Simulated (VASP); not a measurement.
# Si7N (R-3m) in VASP: a series of runs, part 2 of 2

VASP 6.6.1. The steps go on from the part before.

## Step 4: Single point, r2SCAN

POSCAR

```
Si7N
1.0
    3.5983217959      2.0774920575      6.4801084160
   -3.5983217959      2.0774920575      6.4801084160
    0.0000000000     -4.1549841150      6.4801084161
Si N
14 2
Direct
    0.4394146817      0.4394146817      0.4394146817
    0.5605853183      0.5605853183      0.5605853183
    0.4370318425      0.9439686300      0.4370318425
    0.5629681575      0.0560313700      0.5629681575
    0.5629681575      0.5629681575      0.0560313700
    0.4370318425      0.4370318425      0.9439686300
    0.9609626460      0.9609626460      0.4000735537
    0.4000735537      0.9609626460      0.9609626460
    0.9609626460      0.4000735537      0.9609626460
    0.5999264463      0.0390373540      0.0390373540
    0.0390373540      0.0390373540      0.5999264463
    0.0390373540      0.5999264463      0.0390373540
    0.9439686300      0.4370318425      0.4370318425
    0.0560313700      0.5629681575      0.5629681575
    0.0948857577      0.0948857577      0.0948857577
    0.9051142423      0.9051142423      0.9051142423
```

INCAR.step1

```
PREC = Accurate ; ENCUT = 520
ISMEAR = 0 ; SIGMA = 0.1
LREAL = Auto ; LASPH = T
NELM = 100 ; NBANDS = 47
GGA = PE ; ALGO = Normal
EDIFF = 1E-4 ; LWAVE = T
LCHARG = F
```

INCAR.step2

```
PREC = Accurate ; ENCUT = 520
EDIFF = 1E-6 ; ISMEAR = 0
SIGMA = 0.1 ; LREAL = Auto
LASPH = T ; NELM = 100
ALGO = Normal ; ISIF = 2
LWAVE = F ; LCHARG = F
METAGGA = R2SCAN ; LMIXTAU = T
NBANDS = 47 ; ISTART = 1
```

KPOINTS

```
regular mesh
0
Gamma
  6 6 6
```

Potentials or basis: VASP PAW PBE potentials, release 64 (Si, N).

Started as:

```
> cat potpaw_PBE.64/Si/POTCAR potpaw_PBE.64/N/POTCAR > POTCAR
> cp INCAR.step1 INCAR
> mpirun -np 1 vasp_std > vasp.out
> cp INCAR.step2 INCAR
> mpirun -np 1 vasp_std > vasp.out
```

OUTCAR:

```text
PREC = Accurate
   ENCUT = 520
   EDIFF = 1E-6
   ISMEAR = 0
   LREAL = Auto
   LASPH = T
   NELM = 100
   ISIF = 2
   METAGGA = R2SCAN
   ISTART = 1

 ion  position               nearest neighbor table
   1  0.439  0.439  0.439-   4 2.28  14 2.28   5 2.28   2 2.36
   2  0.561  0.561  0.561-   3 2.28  13 2.28   6 2.28   1 2.36
   3  0.437  0.944  0.437-   2 2.28   4 2.36  11 2.38  10 2.38
   4  0.563  0.056  0.563-   1 2.28   3 2.36   7 2.38   8 2.38
   5  0.563  0.563  0.056-   1 2.28   6 2.36   8 2.38   9 2.38
   6  0.437  0.437  0.944-   2 2.28   5 2.36  10 2.38  12 2.38
   7  0.961  0.961  0.400-  15 1.84  11 2.36  14 2.38   4 2.38
   8  0.400  0.961  0.961-  15 1.84  10 2.36   5 2.38   4 2.38
   9  0.961  0.400  0.961-  15 1.84  12 2.36   5 2.38  14 2.38
  10  0.600  0.039  0.039-  16 1.84   8 2.36   6 2.38   3 2.38
  11  0.039  0.039  0.600-  16 1.84   7 2.36  13 2.38   3 2.38
  12  0.039  0.600  0.039-  16 1.84   9 2.36   6 2.38  13 2.38
  13  0.944  0.437  0.437-   2 2.28  14 2.36  11 2.38  12 2.38
  14  0.056  0.563  0.563-   1 2.28  13 2.36   7 2.38   9 2.38
  15  0.095  0.095  0.095-   8 1.84   9 1.84   7 1.84
[... 223 lines left out ...]
  band No.  band energies     occupation
      1     -11.3533      2.00000
      2     -11.1642      2.00000
      3      -6.0968      2.00000
      4      -4.3113      2.00000
      5      -4.3113      2.00000
      6      -4.0275      2.00000
[... 1141 lines left out ...]
     44      10.2546      0.00000
     45      10.4583      0.00000

 [... further k-points ...]

 [bands above 45 left out]

------------------------ aborting loop because EDIFF is reached ----------------------------------------

  FORCE on cell =-STRESS in cart. coord.  units (eV):
  Direction    XX          YY          ZZ          XY          YZ          ZX
  --------------------------------------------------------------------------------------
  -------------------------------------------------------------------------------------
  Total       -3.7946228     -3.7946228     -3.3112916      0.0000000      0.0000000      0.0000000
  in kB      -20.9173327    -20.9173327    -18.2530361      0.0000000      0.0000000      0.0000000
  external PRESSURE =     -20.0292338 kB  Pullay stress =       0.0000000 kB

 VOLUME and BASIS-vectors are now :
 -----------------------------------------------------------------------------
  energy-cutoff  :      520.00
  volume of cell :      290.65
      direct lattice vectors                 reciprocal lattice vectors
     3.598321796  2.077492058  6.480108416     0.138953665  0.080224936  0.051439469
    -3.598321796  2.077492058  6.480108416    -0.138953665  0.080224936  0.051439469
     0.000000000 -4.154984115  6.480108416     0.000000000 -0.160449871  0.051439469

 POSITION                                       TOTAL-FORCE (eV/Angst)
 -----------------------------------------------------------------------------------
      0.00000      0.00000      8.54236         0.000000      0.000000     -0.095431
      0.00000      0.00000     10.89796         0.000000      0.000000      0.095431
     -1.82412      1.05316     11.78105         0.118219     -0.068254     -0.038360
      1.82412     -1.05316      7.65928        -0.118219      0.068254      0.038360
      0.00000      2.10631      7.65928         0.000000     -0.136507      0.038360
      0.00000     -2.10631     11.78105         0.000000      0.136507     -0.038360
[... 8 lines left out ...]
      0.00000      0.00000      1.84461         0.000000     -0.000000      0.081685
      0.00000      0.00000     17.59572         0.000000      0.000000     -0.081685
 -----------------------------------------------------------------------------------
    total drift:                               -0.000000     -0.000000      0.000000

  FREE ENERGIE OF THE ION-ELECTRON SYSTEM (eV)
  ---------------------------------------------------
  free  energy   TOTEN  =      -140.8751943330 eV

  energy  without entropy=     -140.8678729821  energy(sigma->0) =     -140.87153366
```

OUTCAR.step1:

```text
PREC = Accurate
   ENCUT = 520
   ISMEAR = 0
   LREAL = Auto
   LASPH = T
[... 1423 lines left out ...]
      0.00000      2.10631      7.65928         0.000000     -0.007313     -0.002638
      0.00000     -2.10631     11.78105         0.000000      0.007313      0.002638
[... 8 lines left out ...]
      0.00000      0.00000      1.84461         0.000000      0.000000      0.006812
      0.00000      0.00000     17.59572         0.000000      0.000000     -0.006812
 -----------------------------------------------------------------------------------
    total drift:                               -0.000000     -0.000000      0.000000

  FREE ENERGIE OF THE ION-ELECTRON SYSTEM (eV)
  ---------------------------------------------------
  free  energy   TOTEN  =       -92.1879902931 eV

  energy  without entropy=      -92.1792879517  energy(sigma->0) =      -92.18363912
```

OSZICAR.step1:

```text
N       E                     dE             d eps       ncg     rms          rms(c)
DAV:   1     0.198965427906E+03    0.19897E+03   -0.26529E+04  3008   0.119E+03
DAV:   2    -0.744703925984E+02   -0.27344E+03   -0.25789E+03  3774   0.191E+02
DAV:   3    -0.963810135031E+02   -0.21911E+02   -0.21578E+02  3753   0.526E+01
DAV:   4    -0.969733833397E+02   -0.59237E+00   -0.58974E+00  3848   0.101E+01
DAV:   5    -0.969879930948E+02   -0.14610E-01   -0.14599E-01  3711   0.154E+00    0.174E+01
DAV:   6    -0.923166607611E+02    0.46713E+01   -0.15751E+01  3913   0.191E+01    0.101E+01
DAV:   7    -0.923163032064E+02    0.35755E-03   -0.47942E+00  3323   0.916E+00    0.502E+00
DAV:   8    -0.922294847492E+02    0.86818E-01   -0.11668E+00  3912   0.511E+00    0.168E+00
DAV:   9    -0.921763692339E+02    0.53116E-01   -0.35406E-01  3946   0.313E+00    0.451E-01
DAV:  10    -0.921894334194E+02   -0.13064E-01   -0.13611E-01  3504   0.123E+00    0.507E-01
DAV:  11    -0.921896197744E+02   -0.18636E-03   -0.42543E-02  4066   0.989E-01    0.257E-01
DAV:  12    -0.921878228194E+02    0.17970E-02   -0.98680E-03  3792   0.484E-01    0.114E-01
DAV:  13    -0.921880114299E+02   -0.18861E-03   -0.16485E-03  3459   0.152E-01    0.607E-02
DAV:  14    -0.921879902931E+02    0.21137E-04   -0.81069E-05  2220   0.388E-02
   1 F= -.92187990E+02 E0= -.92183639E+02  d E =-.870234E-02
```

Wall time 44 min (1 thread of AMD EPYC 7R13, shared host); peak memory 0.7 GiB.

Results:

```
Free energy            : -140.8752 eV
Pressure               : -2.0 GPa
Largest force          : 0.142 eV/Å
Band gap on the k mesh : zero (bands 33 and 34 overlap by 0.82 eV)
```

Forces on the atoms (eV/Å):
```
Si   0.000  0.000 -0.095
Si   0.000  0.000  0.095
Si   0.118 -0.068 -0.038
Si  -0.118  0.068  0.038
Si   0.000 -0.137  0.038
Si   0.000  0.137 -0.038
Si   0.000 -0.006 -0.025
Si   0.005  0.003 -0.025
Si  -0.005  0.003 -0.025
Si  -0.005 -0.003  0.025
Si   0.000  0.006  0.025
Si   0.005 -0.003  0.025
Si  -0.118 -0.068 -0.038
Si   0.118  0.068  0.038
N    0.000  0.000  0.082
N    0.000  0.000 -0.082
```

Levels at points of the mesh, in eV from the Fermi level:
| k point | band 30 | band 31 | band 32 | band 33 | band 34 | band 35 | band 36 | band 37 |
| --- | --- | --- | --- | --- | --- | --- | --- | --- |
| (0.00, 0.00, 0.00) | -0.91 | -0.41 | -0.09 | 0.38 | 0.38 | 0.65 | 0.65 | 1.00 |
| (0.50, 0.00, 0.00) | -1.49 | -0.93 | -0.87 | -0.11 | 1.16 | 1.16 | 1.33 | 1.96 |
| (0.50, 0.50, 0.00) | -1.40 | -1.36 | -0.96 | -0.90 | 0.65 | 1.49 | 2.02 | 2.19 |
| (0.50, 0.50, 0.50) | -0.66 | -0.50 | -0.50 | -0.44 | -0.44 | 1.65 | 1.95 | 1.95 |

Caveat: the PAW data sets were made with another functional, which shifts forces and pressure a little.

## Step 5: Overview

| level | cell | gap on the mesh (eV) | pressure (GPa) | largest force (eV/Å) |
| --- | --- | --- | --- | --- |
| PBE | a = 7.698 Å, angles 55.7°, 16 atoms, atomic positions A | none | -0.1 | 0.01 |
| PBE | a = 7.864 Å, angles 55.5°, 16 atoms, atomic positions B | none | -4.9 | - |
| r2SCAN | a = 7.698 Å, angles 55.7°, 16 atoms, atomic positions A | none | -2.0 | 0.14 |

Alike in all rows: task single point; potentials or basis VASP PAW PBE potentials, release 64 (Si, N); no spin polarisation; k mesh 6 × 6 × 6; cutoff (eV) 520; smearing gaussian 0.1 eV.

Caveats: the cell stands under tension (at least some runs); the PAW data sets were made with another functional, which shifts forces and pressure a little (at least some runs).

Total energies depend on the potentials used, so only differences within one code and one set of settings carry meaning.
